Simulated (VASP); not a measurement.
Input of a VASP 6.6.1 run:

The input INCAR:

```
PREC     = Accurate       # precision mode
ENCUT    = 500            # plane-wave cutoff, eV
EDIFF    = 1E-7           # SCF threshold, eV
ISMEAR   = 0              # smearing method
SIGMA    = 0.01           # smearing width, eV
LREAL    = False          # projectors in reciprocal space
LASPH    = True           # aspherical terms in the spheres
NELM     = 120            # most SCF steps
ALGO     = Normal         # electronic algorithm
ISIF     = 3              # what is computed and relaxed
LWAVE    = False          # write WAVECAR
LCHARG   = False          # write CHGCAR
IBRION   = 2              # ionic algorithm
NSW      = 80             # ionic steps
EDIFFG   = -0.001         # ionic threshold
PSTRESS  = -30.0        
GGA_COMPAT= False        
NELMIN   = 4
```

The input KPOINTS:

```
Automatic mesh
0
Gamma
  8 8 8
```

The input POSCAR:

```
CdTe
1.0
    0.0000000000      3.2043397041      3.2043397041
    3.2043397041      0.0000000000      3.2043397041
    3.2043397041      3.2043397041      0.0000000000
Cd Te
1 1
Direct
    0.0000000000      0.0000000000      0.0000000000
    0.7500000000      0.7500000000      0.7500000000
```

Potentials or basis: VASP PAW LDA potentials, release 64 (Cd, Te).

Launch:

```sh
$ cat potpaw_LDA.64/Cd/POTCAR potpaw_LDA.64/Te/POTCAR > POTCAR
$ mpirun -np 1 vasp_std > vasp.out
```

Question: Estimate the space group after relaxing (to 0.1 Å).

Answer: F-43m (No. 216).

Question: What does it give for the relaxed volume?

Answer: 35.76 Å³/atom.

Question: Predict the relaxed cell.

Answer: a = 4.659 Å, b = 4.659 Å, c = 4.659 Å, α = 60.00°, β = 60.00°, γ = 60.00°.

Step by step:
| step | energy change (eV) | largest force (eV/Å) | pressure (GPa) | volume (Å³) |
| --- | --- | --- | --- | --- |
| 1 | 0.0000 | 0.0000 | 0.26 | 65.80 |
| 2 | 0.0706 | 0.0000 | -3.37 | 72.39 |
| 3 | 0.0532 | 0.0000 | -2.99 | 71.52 |
| 4 | 0.0554 | 0.0000 | -3.04 | 71.63 |
| 5 | 0.0538 | 0.0000 | -3.01 | 71.55 |
| 6 | 0.0530 | 0.0000 | -2.99 | 71.50 |
| 7 | 0.0534 | 0.0000 | -3.00 | 71.52 |

Caveat: the cell is relaxed towards a set pressure, so the run minimises the enthalpy, not the energy.

Cost: the LDA cell relaxation behind this (2 atoms in its input) took 83 s of wall time on one MPI rank of Intel Xeon 8481C. The host was shared, so the time is rough.
